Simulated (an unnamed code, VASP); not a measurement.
# TiO2: VASP beside the unnamed code

```xyz
6
Lattice="-1.8983 1.8983 4.8307 1.8983 -1.8983 4.8307 1.8983 1.8983 -4.8307" Properties=species:S:1:pos:R:3 pbc="T T T"
Ti    0.0000    0.0000    0.0000
Ti    0.0000    1.8983    2.4154
O     0.0000    0.0000    1.9913
O     0.0000    1.8983    4.4067
O     0.0000    1.8983    0.4240
O     0.0000    0.0000    7.6701
```

Alike in both runs: functional r2SCAN; k mesh 8 × 8 × 8; occupations gaussian, width 0.02 eV; no spin polarisation; Hubbard terms Ti d U = 4.0 eV.

The unnamed code relaxed the structure, and its values are those at the end. VASP's run is a single point on that final structure, the one shown.

```csv
,VASP,unnamed code
version,VASP 6.6.1,unnamed code
potentials or method,"VASP PAW PBE potentials, release 64 (Ti_sv, O)","scalar-relativistic, plane waves, PAW"
plane-wave cutoff (eV),520,500
valence electrons in the cell,48,48
```

The unnamed code gave:

| Property | Result |
| --- | --- |
| gap on the k mesh at the Fermi level (eV) | 3.13 |
| least direct gap on the mesh (eV) | 3.43 |
| pressure (GPa) | 0.0 |
| rms of the force components (eV/Å) | 0.001 |

Question: Estimate VASP's values.

Answer: gap on the k mesh at the Fermi level (eV): 3.21; least direct gap on the mesh (eV): 3.52; pressure (GPa): 5.0; rms of the force components (eV/Å): 0.082.

VASP's potentials were made for PBE, not for r2SCAN. The programs project onto different local orbitals, so the same U acts differently, and such runs can settle in different states.

How long it took:

- unnamed code: 90 s of wall time on 1 thread of an Intel Xeon Platinum 8488C (Sapphire Rapids), started by `dft run input.yaml --threads 1 --pin off --max-ram 2560MiB --backend cpu --events-out ev --progress --plain --runs-dir out`.

Each run was timed once on a shared host, so it is rough. The unnamed code's time covers its whole relaxation, of 5 steps. The unnamed code was a development build. These times show the scale of the cost.
